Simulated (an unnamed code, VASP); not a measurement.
# Cs3AsAu: VASP beside the unnamed code

```
Cs As Au
1.0
     6.06798    0.00000    0.00000
     0.00000    6.06798    0.00000
     0.00000    0.00000    6.06798
Cs As Au
3 1 1
Direct
  0.50000 0.00000 0.00000
  0.00000 0.50000 0.00000
  0.00000 0.00000 0.50000
  0.00000 0.00000 0.00000
  0.50000 0.50000 0.50000
```

Alike in both runs: task relaxation of cell and atoms; functional PBE; k mesh 4 × 4 × 4; occupations gaussian, width 0.1 eV; no spin polarisation.

```csv
,VASP,unnamed code
version,VASP 6.6.1,unnamed code
potentials or method,"VASP PAW PBE potentials, release 64 (Cs_sv, As_d, Au_sv_GW), cutoff 600 eV","scalar-relativistic, plane waves, PAW"
valence electrons in the cell,61,61
```

|  | VASP | unnamed code | unnamed code less VASP |
| --- | --- | --- | --- |
| gap on the k mesh at the Fermi level, each at its own relaxed structure (eV) | none | none | - |
| relaxed volume (Å³/atom) | 63.66 | 62.68 | -0.975 |
| relaxed length of the cell vector where the two differ most in proportion (Å) | 6.828 | 6.793 | -0.0350 |

A gap of «none» marks a metal or a gap that the smearing closes.

Spin-orbit coupling is off throughout. Noted on VASP's run: the volume moved by over 15 %.

How long it took:

|  | VASP | unnamed code |
| --- | --- | --- |
| wall time | not given | 39 s |
| run on | 1 core | 1 thread |
| processor | Intel Xeon 6975P-C (Granite Rapids) | Intel Xeon Platinum 8488C (Sapphire Rapids) |
| launch command | `mpirun -np 1 vasp_std > vasp.out` | `dft run input.yaml --threads 1 --pin off --max-ram 2048MiB --backend cpu --events-out ev --progress --plain --runs-dir out` |

Each run was timed once on a host shared with other jobs, which can slow it. The unnamed code's time covers its whole relaxation, of 5 steps. The unnamed code was a development build.
